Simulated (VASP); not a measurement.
# TaVN2 in VASP: notebook, part 2 of 2

VASP 6.6.1. The steps go on from the part before.

**4. Single point, PBEsol, collinear spin, ferromagnetic start (9.59 Å³/atom)**

This run uses another cell than the first one, of 9.59 Å³/atom.

Input file INCAR:

```
SYSTEM = TaVN2
  PREC = Accurate
  ENCUT = 520
  EDIFF = 1E-6
  ISMEAR = -1
  SIGMA = 0.05
  LREAL = .False.
  LASPH = .True.
  NELM = 150
  ALGO = Normal
  ISIF = 2
  LWAVE = .False.
  LCHARG = .False.
  ISPIN = 2
  MAGMOM = 0 2 0 0
  LORBIT = 11
  LMAXMIX = 4
  GGA = PS
  NBANDS = 29
```

Input file KPOINTS:

```
regular mesh
0
Gamma
  9 9 6
  0 0 0
```

Input file POSCAR:

```
TaVN2
1.0
    3.0086475282      0.0000000000      0.0000000000
    0.0000000000      3.0086475282      0.0000000000
    0.0000000000      0.0000000000      4.2379999906
Ta V N
1 1 2
Direct
    0.0000000000      0.0000000000      0.0000000000
    0.5000000000      0.5000000000      0.5000000000
    0.5000000000      0.5000000000      0.0000000000
    0.0000000000      0.0000000000      0.5000000000
```

Potentials or basis: VASP PAW PBE potentials, release 64 (Ta_pv, V_sv, N).

The run is started by

```
$ cat potpaw_PBE.64/Ta_pv/POTCAR potpaw_PBE.64/V_sv/POTCAR potpaw_PBE.64/N/POTCAR > POTCAR
$ mpirun -np 1 vasp_std > vasp.out
```

OUTCAR:

```text
SYSTEM = TaVN2
   PREC = Accurate
   ENCUT = 520
   EDIFF = 1E-6
   ISMEAR = -1
   LREAL = .False.
   LASPH = .True.
   NELM = 150
   ISIF = 2
   ISPIN = 2
   LORBIT = 11
   GGA = PS

 ion  position               nearest neighbor table
   1  0.000  0.000  0.000-   4 2.12   4 2.12   3 2.13   3 2.13   3 2.13   3 2.13   2 3.00   2 3.00
                             2 3.00   2 3.00   2 3.00   2 3.00   2 3.00   2 3.00
   2  0.500  0.500  0.500-   3 2.12   3 2.12   4 2.13   4 2.13   4 2.13   4 2.13   1 3.00   1 3.00
                             1 3.00   1 3.00   1 3.00   1 3.00   1 3.00   1 3.00
   3  0.500  0.500  0.000-   2 2.12   2 2.12   1 2.13   1 2.13   1 2.13   1 2.13
   4  0.000  0.000  0.500-   1 2.12   1 2.12   2 2.13   2 2.13   2 2.13   2 2.13

  LATTYP: Found a simple tetragonal cell.
 ALAT       =     3.0086475282
 C/A-ratio  =     1.4086063425

  Lattice vectors:

 A1 = (   3.0086475282,   0.0000000000,   0.0000000000)
 A2 = (   0.0000000000,   3.0086475282,   0.0000000000)
 A3 = (   0.0000000000,   0.0000000000,   4.2379999906)

Analysis of symmetry for initial positions (statically):
=====================================================================
 Subroutine PRICEL returns:
 Original cell was already a primitive cell.

 Routine SETGRP: Setting up the symmetry group for a
 simple tetragonal supercell.

 Subroutine GETGRP returns: Found 16 space group operations
 (whereof 16 operations were pure point group operations)
 out of a pool of 16 trial point group operations.

The static configuration has the point symmetry D_4h.

Analysis of symmetry for dynamics (positions and initial velocities):
=====================================================================
 Subroutine PRICEL returns:
 Original cell was already a primitive cell.

 Routine SETGRP: Setting up the symmetry group for a
 simple tetragonal supercell.

 Subroutine GETGRP returns: Found 16 space group operations
 (whereof 16 operations were pure point group operations)
 out of a pool of 16 trial point group operations.

The dynamic configuration has the point symmetry D_4h.

Analysis of structural, dynamic, and magnetic symmetry:
[... 162 lines left out ...]

 E-fermi :  10.5451     XC(G=0): -13.7239

 val. band max:       10.5436902874   @ k =   0.3333   0.1111   0.1667
 cond. band min:      10.5713679622   @ k =   0.3333   0.0000   0.3333
 fundamental gap:      0.0276776748
 Fermi energy:        10.5450947860

 spin component 1

 k-point     1 :       0.0000    0.0000    0.0000
  band No.  band energies     occupation
      1     -54.6200      1.00000
      2     -28.6578      1.00000
      3     -28.5422      1.00000
      4     -28.5422      1.00000
      5     -25.3469      1.00000
      6     -25.1115      1.00000
[... 757 lines left out ...]
     28      22.0918      0.00000
     29      22.6148      0.00000

 [... further k-points ...]

 spin component 2

 k-point     1 :       0.0000    0.0000    0.0000
  band No.  band energies     occupation
      1     -54.0267      1.00000
      2     -28.0029      1.00000
      3     -27.9986      1.00000
      4     -27.9986      1.00000
      5     -25.3680      1.00000
      6     -25.1253      1.00000
[... 757 lines left out ...]
     28      22.1968      0.00000
     29      22.7905      0.00000

 [... further k-points ...]
[... 5 lines left out ...]
  --------------------------------------------------------------------------------------
  -------------------------------------------------------------------------------------
  Total        0.6760750      0.6760750      0.1945469      0.0000000     -0.0000000     -0.0000000
  in kB       28.2359155     28.2359155      8.1251475      0.0000000     -0.0000000     -0.0000000
  external PRESSURE =      21.5323262 kB  Pullay stress =       0.0000000 kB

 VOLUME and BASIS-vectors are now :
 -----------------------------------------------------------------------------
  energy-cutoff  :      520.00
  volume of cell :       38.36
      direct lattice vectors                 reciprocal lattice vectors
     3.008647528  0.000000000  0.000000000     0.332375259  0.000000000  0.000000000
     0.000000000  3.008647528  0.000000000     0.000000000  0.332375259  0.000000000
     0.000000000  0.000000000  4.237999991     0.000000000  0.000000000  0.235960359

 POSITION                                       TOTAL-FORCE (eV/Angst)
 -----------------------------------------------------------------------------------
      0.00000      0.00000      0.00000         0.000000      0.000000      0.000000
      1.50432      1.50432      2.11900         0.000000      0.000000      0.000000
      1.50432      1.50432      0.00000         0.000000      0.000000      0.000000
      0.00000      0.00000      2.11900         0.000000      0.000000      0.000000
 -----------------------------------------------------------------------------------
    total drift:                                0.000000     -0.000000     -0.000000

  FREE ENERGIE OF THE ION-ELECTRON SYSTEM (eV)
  ---------------------------------------------------
  free  energy   TOTEN  =       -43.8277743751 eV

  energy  without entropy=      -43.8051073736  energy(sigma->0) =      -43.81644087

 total charge

# of ion       s       p       d       tot
------------------------------------------
    1        0.310   6.292   2.460   9.061
    2        2.213   6.232   3.191  11.636
    3        1.231   2.561   0.000   3.792
    4        1.230   2.512   0.000   3.742
--------------------------------------------------
tot          4.983  17.596   5.651  28.230

 magnetization (x)

# of ion       s       p       d       tot
------------------------------------------
    1        0.001  -0.001  -0.031  -0.031
    2        0.004   0.004   0.584   0.591
    3        0.000   0.009   0.000   0.009
    4        0.000   0.007   0.000   0.007
--------------------------------------------------
tot          0.004   0.019   0.553   0.577
```

OSZICAR:

```text
N       E                     dE             d eps       ncg     rms          rms(c)
DAV:   1     0.358106783143E+03    0.35811E+03   -0.18405E+04  6960   0.129E+03
DAV:   2    -0.311764745820E+02   -0.38928E+03   -0.37124E+03  7448   0.415E+02
[... 22 lines left out ...]
DAV:  25    -0.438276730528E+02    0.30187E-05   -0.42020E-04  8077   0.101E-01    0.293E-02
DAV:  26    -0.438277464774E+02   -0.73425E-04   -0.57898E-04  7879   0.118E-01    0.295E-02
DAV:  27    -0.438277647414E+02   -0.18264E-04   -0.11442E-03  8659   0.153E-01    0.225E-02
DAV:  28    -0.438277706245E+02   -0.58832E-05   -0.25574E-05  7717   0.334E-02    0.161E-02
DAV:  29    -0.438277748519E+02   -0.42273E-05   -0.79054E-05  8394   0.414E-02    0.363E-03
DAV:  30    -0.438277743751E+02    0.47676E-06   -0.83462E-06  6378   0.159E-02
   1 F= -.43827774E+02 E0= -.43816441E+02  d E =-.226670E-01  mag=     0.6099
```

stdout:

```text
POSCAR found type information on POSCAR TaV N
 POSCAR found :  3 types and       4 ions
 scaLAPACK will be used
 -----------------------------------------------------------------------------
|                                                                             |
|                                                                             |
|     You enforced a specific xc type in the INCAR file but a different       |
|     I HOPE YOU KNOW WHAT YOU ARE DOING!                                     |
|                                                                             |
 -----------------------------------------------------------------------------

 LDA part: xc-table for (Slater+PW92), standard interpolation
 POSCAR, INCAR and KPOINTS ok, starting setup
 FFT: planning ... GRIDC
 FFT: planning ... GRID_SOFT
 FFT: planning ... GRID
 WAVECAR not read
 entering main loop
```

It took 2.2 min on 1 thread of Intel Xeon 6975P-C, shared host; peak memory 0.24 GiB.

What came out:

```yaml
Free_energy: -43.8278 eV
Pressure: 2.2 GPa
Net_moment: 0.62 μB per cell
Site_moments: Ta -0.03; V +0.59; N +0.01 μB
Valence_electrons_inside_the_program's_atomic_spheres: Ta 9.06; V 11.64; N 3.79, 3.74
```

Caveat: a moment this small can come from the mesh or the smearing; the PAW data sets were made with another functional, which shifts forces and pressure a little; spin-orbit coupling is left out, which moves the levels of the heavy elements. With open d or f shells a metallic result of PBEsol can be an artefact of self-interaction; +U or a hybrid may open a gap.

**5. Summary**

```tsv
cell	gap on the mesh (eV)	pressure (GPa)	moment (μB)
a = 3.050, b = 3.050, c = 4.296 Å, 4 atoms, atomic positions A	none	-10.5	0.00
a = 2.988, b = 2.988, c = 4.208 Å, 4 atoms, atomic positions B	none	9.2	0.16
a = 3.009, b = 3.009, c = 4.238 Å, 4 atoms, atomic positions B	none	2.2	0.62
```

Alike in all rows: task single point; level PBEsol; potentials or basis VASP PAW PBE potentials, release 64 (Ta_pv, V_sv, N); spin collinear, ferromagnetic start; k mesh 9 × 9 × 6; cutoff (eV) 520; smearing fermi-dirac 0.05 eV.

Caveats: the PAW data sets were made with another functional, which shifts forces and pressure a little; spin-orbit coupling is left out, which moves the levels of the heavy elements; a moment this small can come from the mesh or the smearing (at least some runs); the cell stands under tension (at least some runs); the moments typed at the start vanished in this run (at least some runs); the cell stands under pressure (at least some runs).

Total energies depend on the potentials used, so only differences within one code and one set of settings carry meaning.

The gap in the log of VASP goes by the Fermi energy; the results here count the filled bands.